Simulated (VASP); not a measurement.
# Cu3Ni: single point with PBEsol

Cu3Ni:

```
Cu Ni
1.0
     1.31616   -2.06036    0.00000
     1.31616    2.06036    0.00000
     0.00000    0.00000    8.24586
Cu Ni
3 1
Direct
  0.49254 0.49722 0.23970
  0.98801 0.97728 0.50334
  0.50921 0.50559 0.75538
  0.98787 0.00911 0.00424
```

This cell differs from its parent crystal: atoms moved at random.

```yaml
Program: VASP 6.6.1
Task: single point
Functional: PBEsol
Potentials_or_basis: VASP PAW PBE potentials, release 64 (Cu, Ni)
Cutoff: 520 eV
k_mesh: 12 × 12 × 4
Occupations: fermi-dirac, width 0.05 eV
Spin: collinear spin, ferromagnetic start
Starting_moments: "[0.6, 0.6, 0.6, 1.0] μB"
```

The pressure is -0.2 GPa, the largest force is 0.829 eV/Å and the net moment is 0.00 μB per cell. The valence electrons inside the program's atomic spheres are Cu 10.08, 10.04, 10.06; Ni 9.36.

Forces in eV/Å, atoms in the order of the input:
```
Cu  -0.004 -0.008  0.829
Cu   0.137 -0.012 -0.327
Cu  -0.146 -0.009  0.106
Ni   0.014  0.028 -0.608
```

Stress tensor (GPa, compression positive):
```
 0.72  0.00  0.04
 0.00 -1.74  0.00
 0.04  0.00  0.45
```

Levels at points of the mesh, in eV from the Fermi level:
Spin up:
```tsv
k point	band 19	band 20	band 21	band 22	band 23	band 24	band 25	band 26
(0.00, 0.00, 0.00)	-1.91	-1.84	-1.11	-0.89	-0.40	-0.32	4.37	12.73
(0.50, 0.00, 0.00)	-0.58	-0.21	-0.07	-0.04	0.94	1.47	5.40	5.68
(0.00, 0.50, 0.00)	-0.58	-0.21	-0.08	-0.03	0.95	1.47	5.40	5.67
(0.50, 0.50, 0.00)	-0.63	-0.60	0.18	2.92	3.25	4.20	4.85	5.66
(0.00, 0.00, 0.50)	-1.92	-1.80	-1.67	-1.10	-0.40	-0.35	6.93	8.02
(0.50, 0.00, 0.50)	-0.62	-0.06	0.34	0.47	0.83	1.42	6.19	6.31
(0.00, 0.50, 0.50)	-0.62	-0.06	0.31	0.50	0.83	1.41	6.20	6.25
(0.50, 0.50, 0.50)	-0.69	0.18	0.59	0.82	4.16	4.84	5.45	6.07
```
Spin down:
```csv
k point,band 19,band 20,band 21,band 22,band 23,band 24,band 25,band 26
"(0.00, 0.00, 0.00)",-1.91,-1.84,-1.11,-0.89,-0.40,-0.32,4.37,12.73
"(0.50, 0.00, 0.00)",-0.58,-0.21,-0.07,-0.04,0.94,1.47,5.40,5.68
"(0.00, 0.50, 0.00)",-0.58,-0.21,-0.08,-0.03,0.95,1.47,5.40,5.67
"(0.50, 0.50, 0.00)",-0.63,-0.60,0.18,2.92,3.25,4.20,4.85,5.66
"(0.00, 0.00, 0.50)",-1.92,-1.80,-1.67,-1.10,-0.40,-0.35,6.93,8.02
"(0.50, 0.00, 0.50)",-0.62,-0.06,0.34,0.47,0.83,1.42,6.19,6.31
"(0.00, 0.50, 0.50)",-0.62,-0.06,0.31,0.50,0.83,1.41,6.20,6.25
"(0.50, 0.50, 0.50)",-0.69,0.18,0.59,0.82,4.16,4.84,5.45,6.07
```

It took 9.4 min on 1 thread of Intel(R) Xeon(R) 6975P-C (Granite Rapids) (shared host), peak memory 0.66 GiB.

Caveat: the cell differs from its parent crystal (atoms moved at random); the moments typed at the start vanished in this run; the PAW data sets were made with another functional, which shifts forces and pressure a little.
